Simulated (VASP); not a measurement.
Input of a VASP 6.6.1 run:

The input INCAR:

```
PREC = Accurate
ENCUT = 500
EDIFF = 1E-6
ISMEAR = 0
SIGMA = 0.02
LREAL = False
LASPH = True
NELM = 120
ALGO = Normal
ISIF = 2
LWAVE = False
LCHARG = False
GGA = PE
IVDW = 12
NBANDS = 17
GGA_COMPAT = False
```

The input KPOINTS:

```
regular mesh
0
Gamma
  10 10 10
```

File POSCAR:

```
PbS
1.0
    0.0000000000      2.9679283571      2.9679283571
    2.9679283571      0.0000000000      2.9679283571
    2.9679283571      2.9679283571      0.0000000000
Pb S
1 1
Direct
    0.0000000000      0.0000000000      0.0000000000
    0.5000000000      0.5000000000      0.5000000000
```

Potentials or basis: VASP PAW PBE potentials, release 64 (Pb_d, S).

The run is started by

```bash
$ cat potpaw_PBE.64/Pb_d/POTCAR potpaw_PBE.64/S/POTCAR > POTCAR
$ mpirun -np 1 vasp_std > vasp.out
```

**Question.** Predict the band gap on the k mesh.

**Answer.** 0.37 eV.

**Question.** Predict the dispersion energy per atom.

**Answer.** -0.346 eV.

**Question.** Predict the pressure.

**Answer.** -0.1 GPa.

Caveat: spin-orbit coupling is left out, which moves the levels of the heavy elements. A k mesh can miss the band edges.

Timing: the PBE+D3(BJ) single point behind this (2 atoms in its input) took 32 s of wall time on one MPI rank of Intel Xeon 8481C. The host was shared with other jobs.
